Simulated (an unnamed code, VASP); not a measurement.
## Ir: VASP beside the unnamed code

File INCAR:

```
PREC = Accurate
ENCUT = 520
EDIFF = 1E-6
ISMEAR = 0
SIGMA = 0.1
LREAL = F
LASPH = T
NELM = 100
ALGO = Normal
ISIF = 2
LWAVE = F
LCHARG = F
LDIPOL = T
IDIPOL = 3
DIPOL = 0.5 0.5 0.501
GGA = PE
NBANDS = 36
```

Contents of KPOINTS:

```
Automatic mesh
0
Gamma
  18 18 1
```

Contents of POSCAR:

```
Ir
1.0
    2.7148657800      0.0000000000      0.0000000000
    0.0000000000      2.7148657800      0.0000000000
    0.0000000000      0.0000000000     29.5984999780
Ir
6
Direct
    0.5000000000      0.5000000000      0.3378549591
    0.0000000000      0.0000000000      0.4027129773
    0.5000000000      0.5000000000      0.4675709956
    0.0000000000      0.0000000000      0.5337246094
    0.5000000000      0.5000000000      0.5997280407
    0.0000000000      0.0000000000      0.6620752974
```

Input for the unnamed code:

```yaml
crystal:
  lattice:
    - [2.71486578, 0.0, 0.0]
    - [0.0, 2.71486578, 0.0]
    - [0.0, 0.0, 29.598499978]
  atoms:
    - { symbol: Ir, position: [0.5, 0.5, 0.3378549591] }
    - { symbol: Ir, position: [0.0, 0.0, 0.4027129773] }
    - { symbol: Ir, position: [0.5, 0.5, 0.4675709956] }
    - { symbol: Ir, position: [0.0, 0.0, 0.5337246094] }
    - { symbol: Ir, position: [0.5, 0.5, 0.5997280407] }
    - { symbol: Ir, position: [0.0, 0.0, 0.6620752974] }
basis:
  ecutwfc: 420.0
  fft_grid_basis: typed
kpoints:
  mp_grid: { grid: [18, 18, 1] }
hamiltonian:
  xc: pbe
scf:
  occupations: { method: gaussian, width: 0.1 }
output:
  forces: true
  eigenvalues: true
  band_densities:
    - { e_range: [-2.0, -1.0] }
    - { e_range: [-1.0, -0.5] }
    - { e_range: [-0.5, -0.25] }
    - { e_range: [-0.25, 0.0] }
    - { e_range: [0.0, 0.25] }
    - { e_range: [0.25, 0.5] }
    - { e_range: [0.5, 1.0] }
    - { e_range: [1.0, 1.5] }
  band_residual_tolerance: 1.0e-05
  write_potential: true
  elf: true
  write_density: true
  volumetric_format: npy
efield:
  axis: 3
  dipole_correction: true
  ramp_width: 0.04
checkpoint:
  read: start.run
  write: ck
  compress: false
  write_wavefunctions: false
  write_every: 100000
```

Alike in both runs: task single point; functional PBE; k mesh 18 × 18 × 1; occupations gaussian, width 0.1 eV; no spin polarisation.

|  | VASP | unnamed code |
| --- | --- | --- |
| version | VASP 6.6.1 | unnamed code |
| potentials or method | VASP PAW PBE potentials, release 64 (Ir) | scalar-relativistic, plane waves, PAW |
| plane-wave cutoff (eV) | 520 | 420 |
| valence electrons in the cell | 54 | 102 |

The unnamed code gave:

- gap on the k mesh at the Fermi level (eV): none
- rms of the force components (eV/Å): 0.258

**Question.** Estimate VASP's values.

**Answer.** gap on the k mesh at the Fermi level (eV): none; rms of the force components (eV/Å): 0.253.

Atom by atom the forces differ by 0.015 eV/Å (rms over components). A gap of «none» marks a metal or a gap that the smearing closes. VASP's potentials hold 54 valence electrons a cell and the unnamed code's 102, so a difference there can come from the potentials and not from the codes. The unnamed code's warnings: published levels not confirmed, xc potential rough in thin density.

Neither program's run includes spin-orbit coupling.

How long it took:

- unnamed code: 177 s of wall time on 1 thread of an AMD EPYC 7R43 (Zen 3), started by `dft run input.yaml --threads 1 --pin off --max-ram 2211MiB --backend cpu --events-out ev --progress --plain --runs-dir out`.

Each run was timed once on a host shared with other jobs, which can slow it. A time includes anything else that the run computed. The unnamed code was a development build.
